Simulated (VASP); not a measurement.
# Mg5Cd3O8 (P1) in VASP: single point with PBEsol

Aim: the single point of Mg5Cd3O8 with PBEsol.

Everything below comes from runs of VASP 6.6.1. Logs are shortened: lines on timing, memory, paths and dates and some standing lists are left out, and cuts for length are marked.

## Step 1: The cell of the first run

The typed cell holds 64 atoms: a = 8.855 Å, b = 8.855 Å, c = 8.855 Å, α = 90.00°, β = 90.00°, γ = 90.00°.

## Step 2: Single point, PBEsol

Contents of INCAR:

```
PREC = Accurate ; ENCUT = 700
EDIFF = 1E-6 ; ISMEAR = -1
SIGMA = 0.05 ; LREAL = Auto
LASPH = True ; NELM = 120
ALGO = Normal ; ISIF = 2
LWAVE = False ; LCHARG = False
GGA = PS ; NBANDS = 226
ISYM = -1 ; GGA_COMPAT = False
```

Contents of KPOINTS:

```
explicit points
1
Reciprocal
  0.25000000   0.25000000   0.25000000 1
```

Contents of POSCAR:

```
Mg5Cd3O8
1.0
    8.8547345327      0.0000000000      0.0000000000
    0.0000000000      8.8547345327      0.0000000000
    0.0000000000      0.0000000000      8.8547345327
O Cd Mg
32 12 20
Direct
    0.2487340000      0.0030840000      0.0172650000
    0.2377910000      0.0019720000      0.4860120000
    0.2497620000      0.4997100000      0.0137900000
    0.2482080000      0.4977350000      0.4802970000
    0.7519270000      0.0042730000      0.9912290000
    0.7649190000      0.0137040000      0.5093710000
    0.7511640000      0.4988800000      0.0109870000
    0.7514050000      0.4850070000      0.4799890000
    0.0013210000      0.2645890000      0.9855960000
    0.0034200000      0.2395170000      0.5145370000
    0.0020350000      0.7380690000      0.9961210000
    0.0127120000      0.7611210000      0.5079860000
    0.4994960000      0.2638570000      0.9952490000
    0.4987220000      0.2510170000      0.5070600000
    0.4977270000      0.7351220000      0.9877850000
    0.4840700000      0.7495560000      0.5183470000
    0.0104130000      0.9864710000      0.2635270000
    0.9888900000      0.9987920000      0.7399490000
    0.0010330000      0.5110940000      0.2356520000
    0.9992500000      0.5042750000      0.7619780000
    0.4872590000      0.0132750000      0.2511300000
    0.5151300000      0.0009600000      0.7513580000
    0.4987920000      0.4898310000      0.2348200000
    0.5022830000      0.5000840000      0.7640210000
    0.2603660000      0.2522110000      0.2497770000
    0.2533930000      0.2490520000      0.7505390000
    0.2401860000      0.7485920000      0.2485550000
    0.2485730000      0.7525580000      0.7558120000
    0.7375920000      0.2595900000      0.2456340000
    0.7488980000      0.2404190000      0.7508700000
    0.7615120000      0.7383190000      0.2369770000
    0.7516970000      0.7631510000      0.7624720000
    0.0008150000      0.0000960000      0.9996800000
    0.0007530000      0.5005620000      0.4978500000
    0.4998370000      0.0006480000      0.9999590000
    0.4995100000      0.0016960000      0.5016110000
    0.4991600000      0.4991320000      0.4972310000
    0.7534810000      0.7519140000      0.5015480000
    0.2495840000      0.0007440000      0.7490390000
    0.2506450000      0.5006510000      0.7504000000
    0.7516530000      0.0012090000      0.2503440000
    0.7506960000      0.4999280000      0.7514750000
    0.0004890000      0.2510480000      0.2497600000
    0.4979760000      0.7475200000      0.2472440000
    0.0025620000      0.0004010000      0.5027230000
    0.0009610000      0.5012860000      0.0006020000
    0.4994840000      0.4987000000      0.0009460000
    0.2523460000      0.2562550000      0.0021900000
    0.2502270000      0.2479690000      0.4967250000
    0.2476480000      0.7435020000      0.0025700000
    0.2454500000      0.7537020000      0.4960500000
    0.7477810000      0.2558180000      0.9968870000
    0.7499230000      0.2480510000      0.5031000000
    0.7537110000      0.7430780000      0.9978000000
    0.2472590000      0.0011910000      0.2520730000
    0.2493940000      0.4993220000      0.2454860000
    0.7530240000      0.0024950000      0.7507870000
    0.7506450000      0.4972640000      0.2426270000
    0.9979640000      0.2471900000      0.7503520000
    0.0037550000      0.7477110000      0.2450610000
    0.0008420000      0.7536720000      0.7533890000
    0.4981180000      0.2546980000      0.2449000000
    0.5027880000      0.2505600000      0.7529910000
    0.5002970000      0.7506610000      0.7556740000
```

Potentials or basis: VASP PAW PBE potentials, release 64 (O, Cd, Mg).

The run is started by

```sh
$ cat potpaw_PBE.64/O/POTCAR potpaw_PBE.64/Cd/POTCAR potpaw_PBE.64/Mg/POTCAR > POTCAR
$ mpirun -np 1 vasp_std > vasp.out
```

OUTCAR:

```text
PREC = Accurate
   ENCUT = 700
   EDIFF = 1E-6
   ISMEAR = -1
   LREAL = Auto
   LASPH = True
   NELM = 120
   ISIF = 2
   GGA = PS
   ISYM = -1

 ion  position               nearest neighbor table
   1  0.249  0.003  0.017-  55 2.08  33 2.20  35 2.23  48 2.25  50 2.30  39 2.38
   2  0.238  0.002  0.486-  55 2.07  45 2.09  49 2.18  51 2.20  36 2.32  39 2.33
   3  0.250  0.500  0.014-  56 2.05  48 2.16  50 2.16  46 2.21  47 2.21  40 2.33
   4  0.248  0.498  0.480-  56 2.08  34 2.20  49 2.22  37 2.23  51 2.27  40 2.39
   5  0.752  0.004  0.991-  57 2.13  33 2.21  52 2.23  35 2.23  41 2.29  54 2.31
   6  0.765  0.014  0.509-  53 2.08  45 2.11  57 2.14  41 2.30  38 2.32  36 2.35
[... 67 lines left out ...]
                            36 3.11  63 3.11  41 3.13  42 3.13  45 3.13  37 3.14  34 3.15  43 3.16
  54  0.754  0.743  0.998-  32 2.09  31 2.12   7 2.17  11 2.20  15 2.27   5 2.31  46 3.06  42 3.06
                            58 3.07  61 3.08  64 3.10  60 3.11  47 3.12  33 3.16  44 3.16  57 3.17
  55  0.247  0.001  0.252-   2 2.07   1 2.08  17 2.10  21 2.13  25 2.23  27 2.24  49 3.08  51 3.08
                            45 3.10  43 3.11  60 3.11  33 3.12  36 3.14  44 3.16  62 3.16  35 3.16
  56  0.249  0.499  0.245-   3 2.05   4 2.08  25 2.19  19 2.20  27 2.21  23 2.21  48 3.05  50 3.05
                            46 3.09  62 3.09  60 3.09  47 3.10  44 3.11  43 3.11  34 3.14  37 3.14
  57  0.753  0.002  0.751-  18 2.09  22 2.11  30 2.11  32 2.12   5 2.13   6 2.14  59 3.07  53 3.09
                            61 3.11  33 3.11  45 3.12  63 3.12  52 3.13  38 3.13  35 3.15  36 3.15
  58  0.751  0.497  0.243-   7 2.05   8 2.10  29 2.11  31 2.14  19 2.22  23 2.23  52 3.05  54 3.07
                            46 3.08  47 3.09  62 3.10  43 3.11  44 3.15  60 3.15  34 3.16  37 3.17
  59  0.998  0.247  0.750-   9 2.09  10 2.09  18 2.20  30 2.21  26 2.26  20 2.28  57 3.07  45 3.10
                            53 3.10  33 3.11  52 3.11  39 3.12  42 3.13  46 3.16  34 3.17  49 3.17
  60  0.004  0.748  0.245-  27 2.09  19 2.10  17 2.12  31 2.15  11 2.21  12 2.33  50 3.05  46 3.07
                            51 3.09  56 3.09  55 3.11  54 3.11  33 3.12  34 3.13  58 3.15  41 3.17
  61  0.001  0.754  0.753-  11 2.15  18 2.18  12 2.18  28 2.19  32 2.21  20 2.21  54 3.08  33 3.09
                            39 3.10  50 3.11  57 3.11  45 3.11  38 3.13  46 3.13  51 3.14  40 3.15
  62  0.498  0.255  0.245-  23 2.08  25 2.11  29 2.12  21 2.14  13 2.21  14 2.32  47 3.06  48 3.06
                            56 3.09  58 3.10  37 3.11  52 3.12  35 3.12  49 3.13  55 3.16  41 3.17
  63  0.503  0.251  0.753-  13 2.15  14 2.18  30 2.18  26 2.21  24 2.21  22 2.21  52 3.06  47 3.11
                            35 3.11  53 3.11  42 3.11  57 3.12  48 3.13  36 3.13  40 3.14  39 3.15
  64  0.500  0.751  0.756-  15 2.06  16 2.11  24 2.22  22 2.22  28 2.23  32 2.23  35 3.09  54 3.10
                            47 3.11  50 3.13  40 3.13  39 3.14  42 3.14  57 3.16  36 3.16  38 3.18

IMPORTANT INFORMATION: All symmetrisations will be switched off!
NOSYMM: (Re-)initialisation of all symmetry stuff for point group C_1.

----------------------------------------------------------------------------------------

                                     Primitive cell

  volume of cell :     694.2672

  direct lattice vectors                    reciprocal lattice vectors
     8.854734533  0.000000000  0.000000000     0.112933933  0.000000000  0.000000000
     0.000000000  8.854734533  0.000000000     0.000000000  0.112933933  0.000000000
     0.000000000  0.000000000  8.854734533     0.000000000  0.000000000  0.112933933

  length of vectors
     8.854734533  8.854734533  8.854734533     0.112933933  0.112933933  0.112933933

  position of ions in fractional coordinates (direct lattice)
     0.248734000  0.003084000  0.017265000
     0.237791000  0.001972000  0.486012000
     0.249762000  0.499710000  0.013790000
     0.248208000  0.497735000  0.480297000
     0.751927000  0.004273000  0.991229000
     0.764919000  0.013704000  0.509371000
[... 56 lines left out ...]
     0.502788000  0.250560000  0.752991000
     0.500297000  0.750661000  0.755674000

  ion indices of the primitive-cell ions
   primitive index   ion index
                 1           1
                 2           2
                 3           3
                 4           4
                 5           5
                 6           6
[... 56 lines left out ...]
                63          63
                64          64

----------------------------------------------------------------------------------------

 KPOINTS: explicit points

Read explicit list of k-points.

 Found      1 k-points:

 Following reciprocal coordinates:
            Coordinates               Weight
  0.250000  0.250000  0.250000      1.000000
   k-points           NKPTS =      1   k-points in BZ     NKDIM =      1   number of bands    NBANDS=    226
   number of dos      NEDOS =    301   number of ions     NIONS =     64
   total plane-waves  NPLWV = 512000
   dimension x,y,z NGX =    80 NGY =   80 NGZ =   80
   dimension x,y,z NGXF=   160 NGYF=  160 NGZF=  160
   ions per type =              32  12  20
   NGX,Y,Z   is equivalent  to a cutoff of  15.02, 15.02, 15.02 a.u.
   NGXF,Y,Z  is equivalent  to a cutoff of  30.04, 30.04, 30.04 a.u.
 SYSTEM =  unknown system
   PREC   = accura    normal or accurate (medium, high low for compatibility)
   ISTART =      0    job   : 0-new  1-cont  2-samecut
   ICHARG =      2    charge: 1-file 2-atom 10-const
   ISPIN  =      1    spin polarized calculation?
   LNONCOLLINEAR =      F non collinear calculations
   LSORBIT =      F    spin-orbit coupling
   LASPH  =      T    aspherical Exc in radial PAW
   ENCUT  =  700.0 eV  51.45 Ry    7.17 a.u.  19.10 19.10 19.10*2*pi/ulx,y,z
   NELM   =    120;   NELMIN=  2; NELMDL= -5     # of ELM steps
   EDIFF  = 0.1E-05   stopping-criterion for ELM
   LREAL  =      T    real-space projection
   EDIFFG = 0.1E-04   stopping-criterion for IOM
   NSW    =      0    number of steps for IOM
   IBRION =     -1    ionic relax: 0-MD 1-quasi-New 2-CG
   NFREE  =      0    steps in history (QN), initial steepest desc. (CG)
   ISIF   =      2    stress and relaxation
   ISYM   =     -1    0-nonsym 1-usesym 2-fastsym
   POTIM  = 0.5000    time-step for ionic-motion
   TEBEG  =    0.0;   TEEND  =   0.0 temperature during run
   PSTRESS=    0.0 pullay stress
   NELECT =     376.0000    total number of electrons
   NUPDOWN=      -1.0000    fix difference up-down
   EMIN   =  10.00;   EMAX   =-10.00  energy-range for DOS
   EFERMI =   0.00;   METHOD = LEGACY
   ISMEAR =    -1;   SIGMA  =   0.05  broadening in eV -4-tet -1-fermi 0-gaus
   EFERMI_NEDOS =   21; number of points for ismear=-14 and -15
   IALGO  =     38    algorithm
   IMIX   =      4    mixing-type and parameters
     AMIX     =   0.40;   BMIX     =  1.00
     AMIX_MAG =   1.60;   BMIX_MAG =  1.00
  volume/ion in A,a.u.               =      10.85        73.21
  Fermi-wavevector in a.u.,A,eV,Ry     =   1.334428  2.521704 24.227878  1.780699
  Thomas-Fermi vector in A             =   2.463210
   LORBIT       =      0    0 simple, 1 ext, 2 COOP (PROOUT), +10 PAW based schemes
   GGA     = PS    functional components
   LHFCALC =     F    Hartree Fock is set to
   AEXX    =    0.0000 exact exchange contribution
   IVDW    =     0    specifies the selected vdW correction
   LEPSILON=     F    determine dielectric tensor
   LRPA    =     F    only Hartree local field effects (RPA)
 non-spin polarized calculation
  energy-cutoff  :      700.00
  volume of cell :      694.27
 maximum number of plane-waves:     29164
 NGX is ok and might be reduce to    80

 number of electron     376.0000035 magnetization

 Free energy of the ion-electron system (eV)
  ---------------------------------------------------
  ext. energy  EPLUGINS =         0.00000000
  ---------------------------------------------------
  free energy    TOTEN  =      -347.48764689 eV

  energy without entropy =     -347.48764689  energy(sigma->0) =     -347.48764689

 E-fermi :   4.1466     XC(G=0): -11.5280

 val. band max:        2.9304273726   @ k =   0.2500   0.2500   0.2500
 cond. band min:       5.3295638275   @ k =   0.2500   0.2500   0.2500
 fundamental gap:      2.3991364549
 Fermi energy:         4.1465820244

 k-point     1 :       0.2500    0.2500    0.2500
  band No.  band energies     occupation
      1     -14.5888      2.00000
      2     -14.3197      2.00000
      3     -14.2947      2.00000
      4     -14.2617      2.00000
      5     -14.0969      2.00000
      6     -14.0561      2.00000
[... 192 lines left out ...]
    199       8.6751      0.00000
    200       8.8594      0.00000
 [bands above 200 left out]

------------------------ aborting loop because EDIFF is reached ----------------------------------------

  FORCE on cell =-STRESS in cart. coord.  units (eV):
  Direction    XX          YY          ZZ          XY          YZ          ZX
  --------------------------------------------------------------------------------------
  -------------------------------------------------------------------------------------
  Total        2.1054781      1.4997205      1.4734880     -0.9530394     -0.0352605      0.0262196
  in kB        4.8588632      3.4609416      3.4004043     -2.1993522     -0.0813716      0.0605076
  external PRESSURE =       3.9067364 kB  Pullay stress =       0.0000000 kB

 VOLUME and BASIS-vectors are now :
 -----------------------------------------------------------------------------
  energy-cutoff  :      700.00
  volume of cell :      694.27
      direct lattice vectors                 reciprocal lattice vectors
     8.854734533  0.000000000  0.000000000     0.112933933  0.000000000  0.000000000
     0.000000000  8.854734533  0.000000000     0.000000000  0.112933933  0.000000000
     0.000000000  0.000000000  8.854734533     0.000000000  0.000000000  0.112933933

 POSITION                                       TOTAL-FORCE (eV/Angst)
 -----------------------------------------------------------------------------------
      2.20247      0.02731      0.15288         0.013954      0.002591      0.065211
      2.10558      0.01746      4.30351        -0.066301     -0.001254     -0.065355
      2.21158      4.42480      0.12211         0.002270      0.001535      0.058195
      2.19782      4.40731      4.25290         0.015389     -0.001131     -0.060965
      6.65811      0.03784      8.77707        -0.013644      0.001532     -0.078675
      6.77315      0.12135      4.51034         0.061464      0.071999      0.077316
[... 56 lines left out ...]
      4.45205      2.21864      6.66754         0.004350     -0.000498      0.002603
      4.43000      6.64690      6.69129         0.000117      0.000089      0.009105
 -----------------------------------------------------------------------------------
    total drift:                               -0.012765     -0.021220      0.005892

  FREE ENERGIE OF THE ION-ELECTRON SYSTEM (eV)
  ---------------------------------------------------
  free  energy   TOTEN  =      -347.4876468925 eV

  energy  without entropy=     -347.4876468923  energy(sigma->0) =     -347.48764689
```

Wall time 6.6 min (1 thread of AMD EPYC 9R45 (Zen 5), shared host); peak memory 1 GiB.

What came out:

| Property | Result |
| --- | --- |
| Free energy | -347.4876 eV |
| Pressure | 0.4 GPa |
| Largest force | 0.122 eV/Å |
| Band gap on the k mesh | 2.40 eV |

Forces in eV/Å, atoms in the order of the input:
```
O    0.014  0.003  0.065
O   -0.066 -0.001 -0.065
O    0.002  0.002  0.058
O    0.015 -0.001 -0.061
O   -0.014  0.002 -0.079
O    0.061  0.072  0.077
O   -0.001  0.003  0.075
O   -0.012 -0.066 -0.065
O    0.001  0.060 -0.065
O   -0.001 -0.069  0.061
O   -0.001 -0.062 -0.001
O    0.077  0.068  0.013
O    0.000  0.061 -0.001
O   -0.001 -0.002  0.010
O    0.002 -0.054 -0.078
O   -0.062  0.004  0.065
O    0.079 -0.065  0.067
O   -0.072 -0.002 -0.074
O   -0.003  0.076 -0.064
O    0.009  0.002  0.065
O   -0.069  0.064 -0.004
O    0.068 -0.003 -0.006
O    0.003 -0.078 -0.062
O   -0.013  0.003  0.059
O    0.073 -0.003  0.001
O    0.000  0.014 -0.001
O   -0.075  0.002  0.001
O    0.000 -0.015  0.006
O   -0.067  0.076  0.001
O   -0.003 -0.071 -0.002
O    0.066 -0.068 -0.059
O   -0.005  0.063  0.070
Cd  -0.001 -0.001  0.002
Cd  -0.007  0.001  0.006
Cd   0.001 -0.006  0.002
Cd   0.006 -0.007 -0.003
Cd   0.005  0.007  0.004
Cd  -0.013 -0.007 -0.006
Cd   0.006 -0.002  0.000
Cd   0.001  0.001 -0.010
Cd  -0.010 -0.009  0.002
Cd   0.000  0.004 -0.018
Cd  -0.003 -0.008  0.003
Cd   0.007  0.014  0.018
Mg   0.003 -0.002  0.004
Mg   0.000  0.005  0.004
Mg   0.001 -0.003  0.003
Mg   0.004  0.010  0.003
Mg   0.001 -0.004 -0.005
Mg  -0.003 -0.011  0.002
Mg  -0.008  0.005 -0.006
Mg  -0.004  0.009 -0.003
Mg  -0.001 -0.004  0.005
Mg   0.004 -0.010 -0.003
Mg  -0.003  0.001  0.005
Mg   0.001  0.000 -0.006
Mg   0.003  0.003 -0.001
Mg   0.000 -0.004 -0.012
Mg  -0.004 -0.005 -0.002
Mg   0.008 -0.001 -0.005
Mg   0.000  0.004  0.003
Mg  -0.002  0.009 -0.004
Mg   0.004  0.000  0.003
Mg   0.000  0.000  0.009
```

Levels at points of the mesh, in eV from the valence-band top:
```tsv
k point	band 186	band 187	band 188	band 189	band 190	band 191
(0.25, 0.25, 0.25)	-0.29	-0.14	0.00	2.40	3.63	3.69
```

Caveat: the PAW data sets were made with another functional, which shifts forces and pressure a little; a shifted mesh leaves out Γ, where band edges can lie.
